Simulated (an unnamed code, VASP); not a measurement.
## V: VASP beside the unnamed code

```
V
1.0
    -1.46365    1.46365    1.46365
     1.46365   -1.46365    1.46365
     1.46365    1.46365   -1.46365
V
1
Direct
  0.00000 0.00000 0.00000
```

Alike in both runs: task single point; functional LDA; k mesh 15 × 15 × 15; occupations gaussian, width 0.1 eV; no spin polarisation.

|  | VASP | unnamed code |
| --- | --- | --- |
| version | VASP 6.6.1 | unnamed code |
| potentials or method | VASP PAW LDA potentials, release 64 (V_sv), cutoff 520 eV | plane waves (420 eV) with PAW, scalar-relativistic |
| valence electrons in the cell | 13 | 13 |

```tsv
	VASP	unnamed code	unnamed code less VASP
pressure (GPa)	0.3	-0.3	-0.51
```

LDA's correlation is that of Perdew and Zunger in VASP and of Perdew and Wang (1992) in the unnamed code.

Run times:

- unnamed code: 0.57 s of wall time on 2 threads of an Arm Neoverse V2, started by `dft run input.yaml --threads 2 --pin off --max-ram 5120MiB --backend cpu --events-out ev --progress --plain --runs-dir out`.

Each run was timed once on a shared host, so it is rough. A run may also have computed things that aren't shown. The unnamed code was a development build. These times show the scale of the cost.
